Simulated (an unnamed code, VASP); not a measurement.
**One calculation of Zn2GeN, two programs**

The input INCAR:

```
SYSTEM = Zn2GeN
PREC = Accurate
ENCUT = 520
EDIFF = 1E-7
ISMEAR = 0
SIGMA = 0.2
LREAL = .False.
LASPH = .True.
NELM = 80
ALGO = Normal
ISIF = 2
LWAVE = .False.
LCHARG = .False.
GGA = PE
NBANDS = 53
```

Contents of KPOINTS:

```
Automatic mesh
0
Gamma
  6 4 4
  0 0 0
```

Contents of POSCAR:

```
Zn2GeN
1.0
   -2.3847151777      2.3888297258      0.0000000000
    0.0000000000      0.0000000000     -6.1402653854
   -4.7694303554     -4.7776594515      0.0000000000
Zn Ge N
4 2 2
Direct
    0.5000000000      0.8121866900      0.7500000000
    0.5000000000      0.8121866900      0.2500000000
    0.5000000000      0.1878133100      0.7500000000
    0.5000000000      0.1878133100      0.2500000000
    0.0000000000      0.5000000000      1.0000000000
    0.0000000000      0.5000000000      0.5000000000
    0.5000000000      0.5000000000      0.7500000000
    0.5000000000      0.5000000000      0.2500000000
```

Input for the unnamed code:

```yaml
crystal:
  lattice:
    - [-2.3847151777, 2.3888297258, 0.0]
    - [0.0, 0.0, -6.1402653854]
    - [-4.7694303554, -4.7776594515, 0.0]
  atoms:
    - { symbol: Zn, position: [0.5, 0.81218669, 0.75] }
    - { symbol: Zn, position: [0.5, 0.81218669, 0.25] }
    - { symbol: Zn, position: [0.5, 0.18781331, 0.75] }
    - { symbol: Zn, position: [0.5, 0.18781331, 0.25] }
    - { symbol: Ge, position: [0.0, 0.5, 1.0] }
    - { symbol: Ge, position: [0.0, 0.5, 0.5] }
    - { symbol: "N", position: [0.5, 0.5, 0.75] }
    - { symbol: "N", position: [0.5, 0.5, 0.25] }
basis:
  ecutwfc: 420
kpoints:
  mp_grid: { grid: [6, 4, 4] }
hamiltonian:
  xc: pbe
scf:
  occupations: { method: gaussian, width: 0.2 }
  lower_state_search: "off"
output:
  forces: true
  stress: true
  eigenvalues: true
```

Alike in both runs: task single point; functional PBE; k mesh 6 × 4 × 4; occupations gaussian, width 0.2 eV; no spin polarisation.

|  | VASP | unnamed code |
| --- | --- | --- |
| version | VASP 6.6.1 | unnamed code |
| potentials or method | VASP PAW PBE potentials, release 64 (Zn, Ge_d, N), cutoff 520 eV | scalar-relativistic, plane waves, PAW |
| valence electrons in the cell | 86 | 86 |

The unnamed code gave:

```
gap on the k mesh at the Fermi level (eV)                     : none
pressure (GPa)                                                : 0.1
traceless stress, the component that is largest in VASP (GPa) : -0.88
rms of the force components (eV/Å)                            : 0.003
```

Question: Estimate VASP's values.

Answer: gap on the k mesh at the Fermi level (eV): none; pressure (GPa): 0.4; traceless stress, the component that is largest in VASP (GPa): -0.88; rms of the force components (eV/Å): 0.021.

Atom by atom the forces differ by 0.023 eV/Å (rms over components). A gap of «none» marks a metal or a gap that the smearing closes.

Cost of the runs:

|  | unnamed code | VASP |
| --- | --- | --- |
| wall time | 24 s | not given |
| run on | 1 thread | 1 core |
| processor | Arm Neoverse V1 | Intel Xeon Platinum 8488C (Sapphire Rapids) |
| launch command | `dft run input.yaml --threads 1 --pin off --max-ram 2560MiB --backend cpu --events-out ev --progress --plain --runs-dir out` | `mpirun -np 1 vasp_std > vasp.out` |

Each run was timed once on a shared host, so it is rough. A run may also have computed things that aren't shown. The unnamed code was a development build. These times show the scale of the cost.
